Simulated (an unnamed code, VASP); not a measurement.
## MgSe in VASP and in the unnamed code

```
Mg Se
1.0
     0.00000    2.99650    2.99650
     2.99650    0.00000    2.99650
     2.99650    2.99650    0.00000
Mg Se
1 1
Direct
  0.00000 0.00000 0.00000
  0.75000 0.75000 0.75000
```

Alike in both runs: functional PBE; k mesh 8 × 8 × 8; occupations gaussian, width 0.02 eV; no spin polarisation.

The unnamed code relaxed the structure, and its values are those at the end. VASP's run is a single point on that final structure, the one shown.

|  | VASP | unnamed code |
| --- | --- | --- |
| version | VASP 6.6.1 | unnamed code |
| potentials or method | VASP PAW PBE potentials, release 64 (Mg, Se), cutoff 600 eV | scalar-relativistic, plane waves, PAW |
| valence electrons in the cell | 8 | 26 |

VASP gave:

| Property | Result |
| --- | --- |
| gap on the k mesh at the Fermi level (eV) | 2.54 |
| least direct gap on the mesh (eV) | 2.54 |
| pressure (GPa) | 0.0 |

**Question.** Estimate the unnamed code's values.

**Answer.** gap on the k mesh at the Fermi level (eV): 2.55; least direct gap on the mesh (eV): 2.55; pressure (GPa): 0.0.

VASP's potentials hold 8 valence electrons a cell and the unnamed code's 26, so a difference there can come from the potentials and not from the codes.
